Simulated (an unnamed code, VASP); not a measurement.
**TaS2 in VASP and in the unnamed code**

INCAR

```
PREC = Accurate
ENCUT = 400
EDIFF = 1E-6
ISMEAR = 0
SIGMA = 0.1
LREAL = F
LASPH = T
NELM = 120
ALGO = Normal
ISIF = 2
LWAVE = F
LCHARG = F
LDIPOL = T
IDIPOL = 3
DIPOL = 0.5 0.5 0.408
GGA = PE
IVDW = 12
NBANDS = 32
GGA_COMPAT = F
NELMDL = -8
```

File KPOINTS:

```
regular mesh
0
Gamma
  12 12 1
```

The input POSCAR:

```
TaS2
1.0
    3.3435339237      0.0000000000      0.0000000000
   -1.6717669619      2.8955853164      0.0000000000
    0.0000000000      0.0000000000     23.6702361997
S Ta
4 2
Direct
    0.6666666667      0.3333333333      0.1901121713
    0.3333333333      0.6666666667      0.3204496160
    1.1111111111     -0.1111111111      0.4953528136
    0.7777777778      0.2222222222      0.6256902582
    0.0000000000      0.0000000000      0.2552808936
    0.4444444444     -0.4444444444      0.5605215359
```

Input for the unnamed code:

```yaml
crystal:
  lattice:
    - [3.3435339237, 0.0, 0.0]
    - [-1.6717669619, 2.8955853164, 0.0]
    - [0.0, 0.0, 23.6702361997]
  atoms:
    - { symbol: S, position: [0.6666666667, 0.3333333333, 0.1901121713] }
    - { symbol: Ta, position: [0.0, 0.0, 0.2552808936] }
    - { symbol: S, position: [0.3333333333, 0.6666666667, 0.320449616] }
    - { symbol: S, position: [1.1111111111, -0.1111111111, 0.4953528136] }
    - { symbol: Ta, position: [0.4444444444, -0.4444444444, 0.5605215359] }
    - { symbol: S, position: [0.7777777778, 0.2222222222, 0.6256902582] }
basis:
  ecutwfc: 420
kpoints:
  mp_grid: { grid: [12, 12, 1] }
hamiltonian:
  xc: pbe
  dispersion: d3bj
scf:
  occupations: { method: gaussian, width: 0.1 }
output:
  forces: true
  eigenvalues: true
efield:
  axis: 3
  dipole_correction: true
  ramp_width: 0.04
```

Alike in both runs: task single point; functional PBE; dispersion D3(BJ); k mesh 12 × 12 × 1; occupations gaussian, width 0.1 eV; no spin polarisation.

|  | VASP | unnamed code |
| --- | --- | --- |
| version | VASP 6.6.1 | unnamed code |
| potentials or method | VASP PAW PBE potentials, release 64 (S, Ta_pv) | scalar-relativistic, plane waves, PAW |
| plane-wave cutoff (eV) | 400 | 420 |
| valence electrons in the cell | 46 | 50 |

VASP gave:

```
gap on the k mesh at the Fermi level (eV) : none
rms of the force components (eV/Å)        : 0.023
```

Q: Which values does the unnamed code return?

A: gap on the k mesh at the Fermi level (eV): none; rms of the force components (eV/Å): 0.022.

A gap of «none» marks a metal or a gap that the smearing closes. VASP's potentials hold 46 valence electrons a cell and the unnamed code's 50, so a difference there can come from the potentials and not from the codes.

Neither program's run includes spin-orbit coupling.

How long it took:

|  | VASP | unnamed code |
| --- | --- | --- |
| wall time | not given | 11 s |
| run on | 1 core | 1 thread |
| processor | Intel Xeon 8259CL | Intel Xeon 6975P-C (Granite Rapids) |
| launch command | `mpirun -np 1 vasp_std > vasp.out` | `dft run input.yaml --threads 1 --pin off --max-ram 3072MiB --backend cpu --events-out ev --progress --plain --runs-dir out` |

Each time is that of a single run on a shared host, so it is rough. A run may also have computed things that aren't shown. The unnamed code was a development build.
